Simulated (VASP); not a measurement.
# Ti12Si in VASP: notebook

The runs below take Ti12Si through single point, with PBE+D3(BJ).

Program: VASP 6.6.1. These are calculated values, not measurements. Logs are shortened: lines on timing, memory, paths and dates and some standing lists are left out, and cuts for length are marked.

## (1) The cell of the first run

The cell holds a slab with vacuum, 13 atoms: a = 5.710 Å, b = 5.710 Å, c = 21.493 Å, α = 90.00°, β = 90.00°, γ = 120.00°.

## (2) Single point, PBE+D3(BJ)

Input file INCAR:

```
PREC = Accurate
ENCUT = 520
EDIFF = 1E-6
ISMEAR = 0
SIGMA = 0.1
LREAL = False
LASPH = True
NELM = 60
ALGO = Normal
ISIF = 2
LWAVE = False
LCHARG = True
LDIPOL = True
IDIPOL = 3
DIPOL = 0.5 0.5 0.307
GGA = PE
IVDW = 12
LELF = True
LVHAR = True
LVACPOTAV = True
NBANDS = 86
```

Input file KPOINTS:

```
regular mesh
0
Gamma
  6 6 1
```

Input file POSCAR:

```
Ti12Si
1.0
    5.7099611372      0.0000000000      0.0000000000
   -2.8549805686      4.9449713995      0.0000000000
    0.0000000000      0.0000000000     21.4932633465
Ti Si
12 1
Direct
    0.3333333333      0.1666666667      0.1861048244
    0.3333333333      0.6666666667      0.1861048244
    0.8333333333      0.1666666667      0.1861048244
    0.8333333333      0.6666666667      0.1861048244
    0.1666666667      0.3333333333      0.2907832195
    0.1666666667      0.8333333333      0.2907832195
    0.6666666667      0.3333333333      0.2907832195
    0.6666666667      0.8333333333      0.2907832195
    0.0000000000      0.0000000000      0.3951593208
    0.0000000000      0.5000000000      0.3951593208
    0.5000000000      0.0000000000      0.3951593208
    0.5000000000      0.5000000000      0.3951593208
    0.0000000000      0.0000000000      0.4975169742
```

Potentials or basis: VASP PAW PBE potentials, release 64 (Ti_sv, Si).

Launch:

```
$ cat potpaw_PBE.64/Ti_sv/POTCAR potpaw_PBE.64/Si/POTCAR > POTCAR
$ mpirun -np 1 vasp_std > vasp.out
```

OUTCAR:

```text
PREC = Accurate
   ENCUT = 520
   EDIFF = 1E-6
   ISMEAR = 0
   LREAL = False
   LASPH = True
   NELM = 60
   ISIF = 2
   GGA = PE
   IVDW = 12
 IVDW          = 12

 ion  position               nearest neighbor table
   1  0.333  0.167  0.186-   5 2.79   7 2.79   6 2.79   3 2.85   3 2.85   2 2.85   2 2.85   4 2.85
                             4 2.85
   2  0.333  0.667  0.186-   6 2.79   8 2.79   5 2.79   4 2.85   4 2.85   3 2.85   1 2.85   1 2.85
                             3 2.85
   3  0.833  0.167  0.186-   7 2.79   5 2.79   8 2.79   1 2.85   1 2.85   2 2.85   4 2.85   4 2.85
                             2 2.85
   4  0.833  0.667  0.186-   8 2.79   6 2.79   7 2.79   2 2.85   2 2.85   1 2.85   3 2.85   3 2.85
                             1 2.85
   5  0.167  0.333  0.291-  12 2.78   9 2.78  10 2.78   1 2.79   3 2.79   2 2.79   7 2.85   7 2.85
                             6 2.85   6 2.85   8 2.85   8 2.85
   6  0.167  0.833  0.291-  11 2.78  10 2.78   9 2.78   2 2.79   4 2.79   1 2.79   8 2.85   8 2.85
                             7 2.85   5 2.85   5 2.85   7 2.85
   7  0.667  0.333  0.291-  10 2.78  11 2.78  12 2.78   3 2.79   1 2.79   4 2.79   5 2.85   5 2.85
                             6 2.85   8 2.85   8 2.85   6 2.85
   8  0.667  0.833  0.291-   9 2.78  12 2.78  11 2.78   4 2.79   2 2.79   3 2.79   6 2.85   6 2.85
                             5 2.85   7 2.85   7 2.85   5 2.85
   9  0.000  0.000  0.395-  13 2.20   8 2.78   5 2.78   6 2.78  11 2.85  11 2.85  10 2.85  10 2.85
                            12 2.85  12 2.85
  10  0.000  0.500  0.395-   7 2.78   6 2.78   5 2.78  12 2.85  12 2.85   9 2.85   9 2.85  11 2.85
                            11 2.85
  11  0.500  0.000  0.395-   6 2.78   7 2.78   8 2.78   9 2.85   9 2.85  12 2.85  12 2.85  10 2.85
                            10 2.85
  12  0.500  0.500  0.395-   5 2.78   8 2.78   7 2.78  10 2.85  10 2.85  11 2.85  11 2.85   9 2.85
                             9 2.85
  13  0.000  0.000  0.498-   9 2.20

  LATTYP: Found a hexagonal cell.
 ALAT       =     5.7099611372
 C/A-ratio  =     3.7641698131

  Lattice vectors:

 A1 = (   5.7099611372,   0.0000000000,   0.0000000000)
 A2 = (  -2.8549805686,   4.9449713995,   0.0000000000)
 A3 = (   0.0000000000,   0.0000000000,  21.4932633465)

Analysis of symmetry for initial positions (statically):
=====================================================================
 Subroutine PRICEL returns:
 Original cell was already a primitive cell.

 Routine SETGRP: Setting up the symmetry group for a
 hexagonal supercell.

 Subroutine GETGRP returns: Found  6 space group operations
 (whereof  6 operations were pure point group operations)
 out of a pool of 24 trial point group operations.

The static configuration has the point symmetry C_3v.

Analysis of symmetry for dynamics (positions and initial velocities):
=====================================================================
 Subroutine PRICEL returns:
 Original cell was already a primitive cell.

[... 137 lines left out ...]
   LHFCALC =     F    Hartree Fock is set to
   AEXX    =    0.0000 exact exchange contribution
   IVDW    =    12    specifies the selected vdW correction
   LEPSILON=     F    determine dielectric tensor
   LRPA    =     F    only Hartree local field effects (RPA)
 non-spin polarized calculation
 Gauss-broadening in eV      SIGMA  =   0.10
  energy-cutoff  :      520.00
  volume of cell :      606.88
 maximum number of plane-waves:     16399
   NGX = 21   NGY = 21   NGZ = 79

 dipolmoment           0.000000      0.000000     -0.031362 electrons x Angstroem

 number of electron     147.9999943 magnetization

 dipolmoment           0.000000      0.000000      0.033996 electrons x Angstroem

 Free energy of the ion-electron system (eV)
  ---------------------------------------------------
  ext. energy  EPLUGINS =         0.00000000
  ---------------------------------------------------
  free energy    TOTEN  =       -91.36937906 eV

  energy without entropy =      -91.25248145  energy(sigma->0) =      -91.31093025

 E-fermi :   0.1493     XC(G=0):  -5.1357

 val. band max:        0.1448545625   @ k =   0.5000  -0.0000   0.0000
 cond. band min:       0.1544938730   @ k =   0.3333   0.3333   0.0000
 fundamental gap:      0.0096393105
 Fermi energy:         0.1493159199

 k-point     1 :       0.0000    0.0000    0.0000
  band No.  band energies     occupation
      1     -56.6756      2.00000
      2     -56.6162      2.00000
      3     -56.5916      2.00000
      4     -56.5916      2.00000
      5     -56.5106      2.00000
      6     -56.5106      2.00000
[... 612 lines left out ...]
     85       0.9977      0.00000
     86       1.1534      0.00000

------------------------ aborting loop because EDIFF is reached ----------------------------------------

 Edisp (eV)   -5.66081

 E8    (eV) :    -2.7822

  FORCE on cell =-STRESS in cart. coord.  units (eV):
  Direction    XX          YY          ZZ          XY          YZ          ZX
  --------------------------------------------------------------------------------------
  -------------------------------------------------------------------------------------
  Total      -2.52126    -2.52126     3.39643     0.00000     0.00000     0.00000
  in kB      -6.65625    -6.65625     8.96672     0.00000     0.00000     0.00000
  external pressure =       -1.45 kB  Pullay stress =        0.00 kB

 VOLUME and BASIS-vectors are now :
 -----------------------------------------------------------------------------
  energy-cutoff  :      520.00
  volume of cell :      606.88
      direct lattice vectors                 reciprocal lattice vectors
     5.709961137  0.000000000  0.000000000     0.175132540  0.101112819  0.000000000
    -2.854980569  4.944971399  0.000000000     0.000000000  0.202225639  0.000000000
     0.000000000  0.000000000 21.493263347     0.000000000  0.000000000  0.046526206

 POSITION                                       TOTAL-FORCE (eV/Angst)
 -----------------------------------------------------------------------------------
      1.42749      0.82416      4.00000         0.013258      0.007654      0.088848
     -0.00000      3.29665      4.00000        -0.000000     -0.000000      0.001512
      4.28247      0.82416      4.00000        -0.013258      0.007654      0.088848
      2.85498      3.29665      4.00000        -0.000000     -0.015309      0.088848
      0.00000      1.64832      6.24988        -0.000000      0.235942     -0.224079
     -1.42749      4.12081      6.24988         0.204332     -0.117971     -0.224079
      2.85498      1.64832      6.24988        -0.000000     -0.000000     -0.055894
      1.42749      4.12081      6.24988        -0.204332     -0.117971     -0.224079
      0.00000      0.00000      8.49326        -0.000000     -0.000000     -3.472989
     -1.42749      2.47249      8.49326         0.068987      0.039830      0.843462
      2.85498      0.00000      8.49326        -0.000000     -0.079659      0.843462
      1.42749      2.47249      8.49326        -0.068987      0.039830      0.843462
      0.00000      0.00000     10.69326        -0.000000     -0.000000      1.402677
 -----------------------------------------------------------------------------------
    total drift:                                0.000000      0.000000      0.000735

  FREE ENERGIE OF THE ION-ELECTRON SYSTEM (eV)
  ---------------------------------------------------
  free  energy   TOTEN  =       -97.0301868298 eV

  energy  without entropy=      -96.9132892204  energy(sigma->0) =      -96.97173803

 vacuum level on the upper side and lower side of the slab         5.036         4.818
```

OSZICAR:

```text
N       E                     dE             d eps       ncg     rms          rms(c)
DAV:   1     0.189986936458E+04    0.18999E+04   -0.80101E+04  1420   0.173E+03
DAV:   2     0.178228799018E+03   -0.17216E+04   -0.16972E+04  1230   0.556E+02
DAV:   3    -0.504085869412E+02   -0.22864E+03   -0.22234E+03  1920   0.177E+02
DAV:   4    -0.102893379830E+03   -0.52485E+02   -0.51703E+02  1848   0.665E+01
[... 27 lines left out ...]
DAV:  32    -0.913693644405E+02   -0.12920E-04   -0.12271E-06   832   0.499E-03    0.246E-03
DAV:  33    -0.913693720217E+02   -0.75812E-05   -0.72011E-07   832   0.393E-03    0.162E-03
DAV:  34    -0.913693752110E+02   -0.31893E-05   -0.31146E-07   792   0.264E-03    0.839E-04
DAV:  35    -0.913693784622E+02   -0.32512E-05   -0.35264E-07   768   0.245E-03    0.231E-03
DAV:  36    -0.913693790592E+02   -0.59699E-06   -0.21303E-07   752   0.255E-03
   1 F= -.97030187E+02 E0= -.96971738E+02  d E =-.116898E+00
```

Run time: 39 min. Hardware: 1 thread of Intel Xeon 8259CL, shared host; peak memory 0.72 GiB.

Results:

- Free energy: -97.0302 eV
- Largest force: 3.473 eV/Å
- Band gap on the k mesh: zero (bands 74 and 75 overlap by 0.64 eV)
- Dispersion energy per atom: -0.435 eV

Forces on the atoms (eV/Å):
```
Ti   0.013  0.008  0.089
Ti   0.000  0.000  0.002
Ti  -0.013  0.008  0.089
Ti   0.000 -0.015  0.089
Ti   0.000  0.236 -0.224
Ti   0.204 -0.118 -0.224
Ti   0.000  0.000 -0.056
Ti  -0.204 -0.118 -0.224
Ti   0.000  0.000 -3.473
Ti   0.069  0.040  0.843
Ti   0.000 -0.080  0.843
Ti  -0.069  0.040  0.843
Si   0.000  0.000  1.403
```

## (3) Single point, PBE+D3(BJ)

Input file INCAR:

```
SYSTEM = Ti12Si
PREC = Accurate
ENCUT = 520
EDIFF = 1E-6
ISMEAR = 0
SIGMA = 0.1
LREAL = .False.
LASPH = .True.
NELM = 80
ALGO = Normal
ISIF = 2
LWAVE = .False.
LCHARG = .True.
LDIPOL = .True.
IDIPOL = 3
DIPOL = 0.5 0.5 0.307
GGA = PE
IVDW = 12
LELF = .True.
LVHAR = .True.
LVACPOTAV = .True.
NBANDS = 86
```

Input file KPOINTS:

```
Automatic mesh
0
Gamma
  6 6 1
  0 0 0
```

POSCAR: that of step 2 with these lines changed.

```diff
@@ -20,2 +20,2 @@
     0.5000000000      0.5000000000      0.3951593208
-    0.0000000000      0.0000000000      0.4975169742
+    0.1666666667      0.3333333333      0.4975169742
```

Potentials or basis: VASP PAW PBE potentials, release 64 (Ti_sv, Si).

Launch:

```
$ cat potpaw_PBE.64/Ti_sv/POTCAR potpaw_PBE.64/Si/POTCAR > POTCAR
$ mpirun -np 1 vasp_std > vasp.out
```

Run time: 46 min. Hardware: 1 thread of Intel Xeon 8259CL, shared host; peak memory 0.73 GiB.

It converged, with:

- Free energy: -97.6348 eV
- Largest force: 1.790 eV/Å
- Band gap on the k mesh: zero (bands 74 and 75 overlap by 0.61 eV)
- Dispersion energy per atom: -0.433 eV

Forces in eV/Å, atoms in the order of the input:
```
Ti   0.028 -0.016  0.059
Ti   0.000  0.032  0.059
Ti  -0.028 -0.016  0.059
Ti   0.000  0.000  0.064
Ti   0.000  0.000 -0.467
Ti   0.030  0.017 -0.198
Ti   0.000 -0.034 -0.198
Ti  -0.030  0.017 -0.198
Ti   0.000  0.794  0.598
Ti   0.688 -0.397  0.598
Ti   0.000  0.000  0.818
Ti  -0.688 -0.397  0.598
Si   0.000  0.000 -1.790
```

Levels at points of the mesh, in eV from the Fermi level:
```tsv
k point	band 69	band 70	band 71	band 72	band 73	band 74	band 75	band 76	band 77	band 78
(0.00, 0.00, 0.00)	-0.13	-0.11	-0.08	0.39	0.41	0.41	0.56	0.77	0.77	0.79
(0.50, 0.00, 0.00)	-0.49	-0.45	-0.43	-0.37	-0.31	-0.28	-0.11	-0.02	-0.01	0.03
```
